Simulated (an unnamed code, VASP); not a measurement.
AlN: VASP beside the unnamed code

```
Al N
1.0
    -1.63784    2.83682    0.00000
     0.00000    0.00000    4.10063
     4.91352    2.83682    0.00000
Al N
4 4
Direct
  0.53278 0.75000 0.17759
  0.00000 0.75000 0.66667
  0.00000 0.25000 0.33333
  0.50000 0.25000 0.83333
  0.50000 0.25000 0.16667
  0.00000 0.25000 0.66667
  0.00000 0.75000 0.33333
  0.50000 0.75000 0.83333
```

Alike in both runs: task single point; functional LDA; k mesh 8 × 6 × 4; occupations gaussian, width 0.05 eV; no spin polarisation.

|  | VASP | unnamed code |
| --- | --- | --- |
| version | VASP 6.6.1 | unnamed code |
| potentials or method | VASP PAW LDA potentials, release 64 (Al, N), cutoff 520 eV | scalar-relativistic, plane waves, PAW |
| valence electrons in the cell | 32 | 32 |

```tsv
	VASP	unnamed code	unnamed code less VASP
gap on the k mesh at the Fermi level (eV)	3.58	3.57	-0.008
least direct gap on the mesh (eV)	3.58	3.57	-0.008
pressure (GPa)	1.5	0.8	-0.68
traceless stress, the component that is largest in VASP (GPa)	4.21	4.03	-0.187
rms of the force components (eV/Å)	0.733	0.720	-0.0126
```

LDA's correlation is that of Perdew and Zunger in VASP and of Perdew and Wang (1992) in the unnamed code. Atom by atom the forces differ by 0.013 eV/Å (rms over components).

Cost of the runs:

- unnamed code: 11 s of wall time on 2 threads of an Arm Neoverse N1, started by `dft run input.yaml --threads 2 --pin off --max-ram 4096MiB --backend cpu --events-out ev --progress --plain --runs-dir out`.

Each run was timed once on a host shared with other jobs, which can slow it. A time includes anything else that the run computed. The unnamed code was a development build. These times show the scale of the cost.
